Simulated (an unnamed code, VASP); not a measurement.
# One calculation of Ag, two programs

```
CELL_PARAMETERS angstrom
2.90471 0.00000 0.00000
-1.45235 2.51555 0.00000
0.00000 0.00000 21.32179
ATOMIC_POSITIONS crystal
Ag 0.00000 0.00000 0.00000
Ag 0.00000 0.00000 0.77771
Ag 0.33333 0.66667 0.88895
Ag 0.66667 0.33333 0.33333
Ag 0.66667 0.33333 0.11105
Ag 0.00000 0.00000 0.22229
Ag 0.33333 0.66667 0.66667
Ag 0.33333 0.66667 0.44438
Ag 0.66667 0.33333 0.55562
```

Alike in both runs: task single point; functional r2SCAN; k mesh 12 × 12 × 2; occupations gaussian, width 0.1 eV; no spin polarisation.

```csv
,VASP,unnamed code
version,VASP 6.6.1,unnamed code
potentials or method,"VASP PAW PBE potentials, release 64 (Ag)","scalar-relativistic, plane waves, PAW"
plane-wave cutoff (eV),520,500
valence electrons in the cell,99,171
```

|  | VASP | unnamed code | unnamed code less VASP |
| --- | --- | --- | --- |
| gap on the k mesh at the Fermi level (eV) | none | none | - |
| pressure (GPa) | 0.3 | 0.2 | -0.13 |
| traceless stress, the component that is largest in VASP (GPa) | -0.37 | -0.36 | +0.008 |

VASP's potentials were made for PBE, not for r2SCAN. A gap of «none» marks a metal or a gap that the smearing closes. The functional is the same, so the differences come from potentials, cutoffs and numerics. VASP's potentials hold 99 valence electrons a cell and the unnamed code's 171, so a difference there can come from the potentials and not from the codes.

Cost of the runs:

|  | VASP | unnamed code |
| --- | --- | --- |
| wall time | not given | 47 s |
| run on | 1 core | 1 thread |
| processor | AMD EPYC 9R45 (Zen 5) | Intel Xeon at 2.7 GHz |
| launch command | `mpirun -np 1 vasp_std > vasp.out` | `dft run input.yaml --threads 1 --pin off --max-ram 2560MiB --backend cpu --events-out ev --progress --plain --runs-dir out` |

Each run was timed once on a host shared with other jobs, which can slow it. A run may also have computed things that aren't shown. The unnamed code was a development build. These times show the scale of the cost.
